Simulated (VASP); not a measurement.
# TeW2Se3 (an interface model) in VASP: single point with PBEsol+D3(BJ)

Aim: the single point of TeW2Se3 (an interface model) with PBEsol+D3(BJ).

Everything below comes from runs of VASP 6.6.1. Logs are shortened: lines on timing, memory, paths and dates and some standing lists are left out, and cuts for length are marked.

### Step 1. The cell of the first run

The cell holds layers of an interface, 6 atoms: a = 3.292 Å, b = 3.292 Å, c = 25.040 Å, α = 90.00°, β = 90.00°, γ = 120.00°.

### Step 2. Single point, PBEsol+D3(BJ)

Input file INCAR:

```
PREC = Accurate
ENCUT = 400
EDIFF = 1E-6
ISMEAR = 0
SIGMA = 0.04
LREAL = False
LASPH = True
NELM = 120
ALGO = Normal
ISIF = 2
LWAVE = False
LCHARG = True
LDIPOL = True
IDIPOL = 3
DIPOL = 0.5 0.5 0.499
GGA = PS
IVDW = 12
LELF = True
LVHAR = True
LVACPOTAV = True
NBANDS = 35
GGA_COMPAT = False
NELMDL = -8
```

Input file KPOINTS:

```
regular mesh
0
Gamma
  12 12 1
```

Input file POSCAR:

```
TeW2Se3
1.0
    3.2924392229      0.0000000000      0.0000000000
   -1.6462196114      2.8513360074      0.0000000000
    0.0000000000      0.0000000000     25.0400000000
Se W Te
3 2 1
Direct
    0.6666666667      0.3333333333      0.3044748578
    0.6666666667      0.3333333333      0.4370604805
    0.3333333333      0.6666666667      0.6969713797
    0.3333333333      0.6666666667      0.3707239582
    0.6666666667      0.3333333333      0.6311691229
    0.3333333333      0.6666666667      0.5552072296
```

Potentials or basis: VASP PAW PBE potentials, release 64 (Se, W_sv, Te).

Command:

```
$ cat potpaw_PBE.64/Se/POTCAR potpaw_PBE.64/W_sv/POTCAR potpaw_PBE.64/Te/POTCAR > POTCAR
$ mpirun -np 1 vasp_std > vasp.out
```

OUTCAR:

```text
PREC = Accurate
   ENCUT = 400
   EDIFF = 1E-6
   ISMEAR = 0
   LREAL = False
   LASPH = True
   NELM = 120
   ISIF = 2
   GGA = PS
   IVDW = 12
   NELMDL = -8
 IVDW          = 12

 ion  position               nearest neighbor table
   1  0.667  0.333  0.304-   4 2.52   4 2.52   4 2.52
   2  0.667  0.333  0.437-   4 2.52   4 2.52   4 2.52
   3  0.333  0.667  0.697-   5 2.52   5 2.52   5 2.52
   4  0.333  0.667  0.371-   1 2.52   1 2.52   1 2.52   2 2.52   2 2.52   2 2.52
   5  0.667  0.333  0.631-   3 2.52   3 2.52   3 2.52   6 2.69   6 2.69   6 2.69
   6  0.333  0.667  0.555-   5 2.69   5 2.69   5 2.69

  LATTYP: Found a hexagonal cell.
 ALAT       =     3.2924392229
 C/A-ratio  =     7.6053036381

  Lattice vectors:

 A1 = (   3.2924392229,   0.0000000000,   0.0000000000)
 A2 = (  -1.6462196114,   2.8513360074,   0.0000000000)
 A3 = (   0.0000000000,   0.0000000000,  25.0400000000)

Analysis of symmetry for initial positions (statically):
=====================================================================
 Subroutine PRICEL returns:
 Original cell was already a primitive cell.

 Routine SETGRP: Setting up the symmetry group for a
 hexagonal supercell.

 Subroutine GETGRP returns: Found  6 space group operations
 (whereof  6 operations were pure point group operations)
 out of a pool of 24 trial point group operations.

The static configuration has the point symmetry C_3v.

Analysis of symmetry for dynamics (positions and initial velocities):
=====================================================================
 Subroutine PRICEL returns:
 Original cell was already a primitive cell.

 Routine SETGRP: Setting up the symmetry group for a
 hexagonal supercell.

 Subroutine GETGRP returns: Found  6 space group operations
 (whereof  6 operations were pure point group operations)
 out of a pool of 24 trial point group operations.

The dynamic configuration has the point symmetry C_3v.

 Subroutine INISYM returns: Found  6 space group operations
 (whereof  6 operations are pure point group operations),
 and found     1 'primitive' translations

----------------------------------------------------------------------------------------

                                     Primitive cell

  volume of cell :     235.0718

  direct lattice vectors                    reciprocal lattice vectors
     3.292439223  0.000000000  0.000000000     0.303726184  0.175356394  0.000000000
    -1.646219611  2.851336007  0.000000000     0.000000000  0.350712788  0.000000000
     0.000000000  0.000000000 25.040000000     0.000000000  0.000000000  0.039936102

  length of vectors
     3.292439223  3.292439223 25.040000000     0.350712788  0.350712788  0.039936102

  position of ions in fractional coordinates (direct lattice)
     0.666666667  0.333333333  0.304474858
     0.666666667  0.333333333  0.437060481
     0.333333333  0.666666667  0.696971380
     0.333333333  0.666666667  0.370723958
     0.666666667  0.333333333  0.631169123
     0.333333333  0.666666667  0.555207230

  ion indices of the primitive-cell ions
   primitive index   ion index
                 1           1
                 2           2
                 3           3
                 4           4
                 5           5
                 6           6

----------------------------------------------------------------------------------------

 KPOINTS: regular mesh

Automatic generation of k-mesh.
 Grid dimensions read from file:
 generate k-points for:   12   12    1

 Generating k-lattice:

  Cartesian coordinates                     Fractional coordinates (reciprocal lattice)
     0.025310515  0.014613033  0.000000000     0.083333333  0.000000000  0.000000000
     0.000000000  0.029226066  0.000000000     0.000000000  0.083333333  0.000000000
     0.000000000  0.000000000  0.039936102     0.000000000  0.000000000  1.000000000

  Length of vectors
     0.029226066  0.029226066  0.039936102

  Shift w.r.t. Gamma in fractional coordinates (k-lattice)
     0.000000000  0.000000000  0.000000000

 Subroutine IBZKPT returns following result:
 ===========================================

 Found     19 irreducible k-points:

 Following reciprocal coordinates:
            Coordinates               Weight
  0.000000  0.000000  0.000000      1.000000
  0.083333 -0.000000  0.000000      6.000000
  0.166667 -0.000000  0.000000      6.000000
  0.250000 -0.000000  0.000000      6.000000
  0.333333  0.000000  0.000000      6.000000
  0.416667  0.000000  0.000000      6.000000
[... 11 lines left out ...]
  0.333333  0.250000  0.000000     12.000000
  0.333333  0.333333  0.000000      2.000000
   k-points           NKPTS =     19   k-points in BZ     NKDIM =     19   number of bands    NBANDS=     35
   number of dos      NEDOS =    301   number of ions     NIONS =      6
   total plane-waves  NPLWV =  96768
   dimension x,y,z NGX =    24 NGY =   24 NGZ =  168
   dimension x,y,z NGXF=    48 NGYF=   48 NGZF=  336
   ions per type =               3   2   1
   NGX,Y,Z   is equivalent  to a cutoff of  12.12, 12.12, 11.15 a.u.
   NGXF,Y,Z  is equivalent  to a cutoff of  24.24, 24.24, 22.31 a.u.
 SYSTEM =  unknown system
   PREC   = accura    normal or accurate (medium, high low for compatibility)
   ISTART =      0    job   : 0-new  1-cont  2-samecut
   ICHARG =      2    charge: 1-file 2-atom 10-const
   ISPIN  =      1    spin polarized calculation?
   LNONCOLLINEAR =      F non collinear calculations
   LSORBIT =      F    spin-orbit coupling
   LASPH  =      T    aspherical Exc in radial PAW
   ENCUT  =  400.0 eV  29.40 Ry    5.42 a.u.   5.37  5.37 40.83*2*pi/ulx,y,z
   NELM   =    120;   NELMIN=  2; NELMDL= -8     # of ELM steps
   EDIFF  = 0.1E-05   stopping-criterion for ELM
   LREAL  =      F    real-space projection
   EDIFFG = 0.1E-04   stopping-criterion for IOM
   NSW    =      0    number of steps for IOM
   IBRION =     -1    ionic relax: 0-MD 1-quasi-New 2-CG
   NFREE  =      0    steps in history (QN), initial steepest desc. (CG)
   ISIF   =      2    stress and relaxation
   ISYM   =      2    0-nonsym 1-usesym 2-fastsym
   POTIM  = 0.5000    time-step for ionic-motion
   TEBEG  =    0.0;   TEEND  =   0.0 temperature during run
   PSTRESS=    0.0 pullay stress
   NELECT =      52.0000    total number of electrons
   NUPDOWN=      -1.0000    fix difference up-down
   EMIN   =  10.00;   EMAX   =-10.00  energy-range for DOS
   EFERMI =   0.00;   METHOD = LEGACY
   ISMEAR =     0;   SIGMA  =   0.04  broadening in eV -4-tet -1-fermi 0-gaus
   EFERMI_NEDOS =   21; number of points for ismear=-14 and -15
   IALGO  =     38    algorithm
   IMIX   =      4    mixing-type and parameters
     AMIX     =   0.40;   BMIX     =  1.00
     AMIX_MAG =   1.60;   BMIX_MAG =  1.00
  volume/ion in A,a.u.               =      39.18       264.39
  Fermi-wavevector in a.u.,A,eV,Ry     =   0.990093  1.871004 13.337563  0.980283
  Thomas-Fermi vector in A             =   2.121738
   LORBIT       =      0    0 simple, 1 ext, 2 COOP (PROOUT), +10 PAW based schemes
   GGA     = PS    functional components
   LHFCALC =     F    Hartree Fock is set to
   AEXX    =    0.0000 exact exchange contribution
   IVDW    =    12    specifies the selected vdW correction
   LEPSILON=     F    determine dielectric tensor
   LRPA    =     F    only Hartree local field effects (RPA)
 non-spin polarized calculation
 Gauss-broadening in eV      SIGMA  =   0.04
  energy-cutoff  :      400.00
  volume of cell :      235.07
 maximum number of plane-waves:      4317
 NGX is ok and might be reduce to    24
   NGX = 11   NGY = 11   NGZ = 81

 dipolmoment           0.000000      0.000000     -0.000001 electrons x Angstroem

 number of electron      51.9999991 magnetization

 dipolmoment           0.000000      0.000000      0.028494 electrons x Angstroem

 Free energy of the ion-electron system (eV)
  ---------------------------------------------------
  ext. energy  EPLUGINS =         0.00000000
  ---------------------------------------------------
  free energy    TOTEN  =       -45.23820012 eV

  energy without entropy =      -45.23820012  energy(sigma->0) =      -45.23820012

 E-fermi :   1.5396     XC(G=0):  -6.1598

 val. band max:        1.3079911667   @ k =   0.3333   0.3333   0.0000
 cond. band min:       2.4373611991   @ k =   0.1667   0.1667   0.0000
 fundamental gap:      1.1293700324
 Fermi energy:         1.5395864385

 k-point     1 :       0.0000    0.0000    0.0000
  band No.  band energies     occupation
      1     -73.0852      2.00000
      2     -72.3732      2.00000
      3     -37.3359      2.00000
      4     -37.2121      2.00000
      5     -37.2121      2.00000
      6     -36.6915      2.00000
[... 27 lines left out ...]
     34       5.5348      0.00000
     35       5.5348      0.00000

 k-point     2 :       0.0833   -0.0000    0.0000
  band No.  band energies     occupation
      1     -73.0845      2.00000
      2     -72.3725      2.00000
      3     -37.3329      2.00000
      4     -37.2281      2.00000
      5     -37.2158      2.00000
      6     -36.6884      2.00000
[... 27 lines left out ...]
     34       5.4278      0.00000
     35       5.7461      0.00000

 k-point     3 :       0.1667   -0.0000    0.0000
  band No.  band energies     occupation
      1     -73.0826      2.00000
      2     -72.3706      2.00000
      3     -37.3245      2.00000
      4     -37.2714      2.00000
      5     -37.2260      2.00000
      6     -36.6801      2.00000
[... 27 lines left out ...]
     34       5.4544      0.00000
     35       6.1877      0.00000
[... 533 lines left out ...]
 k-point    18 :       0.3333    0.2500    0.0000
  band No.  band energies     occupation
      1     -73.0739      2.00000
      2     -72.3619      2.00000
      3     -37.4056      2.00000
      4     -37.3348      2.00000
      5     -37.2858      2.00000
      6     -36.6828      2.00000
[... 27 lines left out ...]
     34       6.1212      0.00000
     35       6.5640      0.00000

 k-point    19 :       0.3333    0.3333    0.0000
  band No.  band energies     occupation
      1     -73.0736      2.00000
      2     -72.3616      2.00000
      3     -37.3877      2.00000
      4     -37.3623      2.00000
      5     -37.2843      2.00000
      6     -36.6642      2.00000
[... 27 lines left out ...]
     34       6.3009      0.00000
     35       6.7741      0.00000

------------------------ aborting loop because EDIFF is reached ----------------------------------------

 Edisp (eV)   -2.42846

 E8    (eV) :    -1.6837

  FORCE on cell =-STRESS in cart. coord.  units (eV):
  Direction    XX          YY          ZZ          XY          YZ          ZX
  --------------------------------------------------------------------------------------
  -------------------------------------------------------------------------------------
  Total      -0.14789    -0.14789     0.30427    -0.00000     0.00000    -0.00000
  in kB      -1.00800    -1.00800     2.07382    -0.00000     0.00000    -0.00000
  external pressure =        0.02 kB  Pullay stress =        0.00 kB

 VOLUME and BASIS-vectors are now :
 -----------------------------------------------------------------------------
  energy-cutoff  :      400.00
  volume of cell :      235.07
      direct lattice vectors                 reciprocal lattice vectors
     3.292439223  0.000000000  0.000000000     0.303726184  0.175356394  0.000000000
    -1.646219611  2.851336007  0.000000000     0.000000000  0.350712788  0.000000000
     0.000000000  0.000000000 25.040000000     0.000000000  0.000000000  0.039936102

 POSITION                                       TOTAL-FORCE (eV/Angst)
 -----------------------------------------------------------------------------------
      1.64622      0.95045      7.62405         0.000000     -0.000000     -0.060820
      1.64622      0.95045     10.94399         0.000000     -0.000000      0.060177
     -0.00000      1.90089     17.45216        -0.000000     -0.000000      0.056478
     -0.00000      1.90089      9.28293         0.000000      0.000000     -0.000651
      1.64622      0.95045     15.80447        -0.000000     -0.000000     -0.013199
     -0.00000      1.90089     13.90239        -0.000000     -0.000000     -0.041985
 -----------------------------------------------------------------------------------
    total drift:                                0.000000      0.000000     -0.000359

  FREE ENERGIE OF THE ION-ELECTRON SYSTEM (eV)
  ---------------------------------------------------
  free  energy   TOTEN  =       -47.6666567263 eV

  energy  without entropy=      -47.6666567263  energy(sigma->0) =      -47.66665673

 vacuum level on the upper side and lower side of the slab         6.604         6.055
```

It took 4.2 min on 1 thread of Intel Xeon 8481C, shared host; peak memory 0.36 GiB.

What came out:

```
Free energy                : -47.6667 eV
Largest force              : 0.061 eV/Å
Band gap on the k mesh     : 1.13 eV (least direct gap 1.14 eV)
Dispersion energy per atom : -0.405 eV
```

Forces on the atoms (eV/Å):
```
Se   0.000  0.000 -0.061
Se   0.000  0.000  0.060
Se   0.000  0.000  0.056
W    0.000  0.000 -0.001
W    0.000  0.000 -0.013
Te   0.000  0.000 -0.042
```

Caveat: the PAW data sets were made with another functional, which shifts forces and pressure a little; spin-orbit coupling is left out, which moves the levels of the heavy elements.
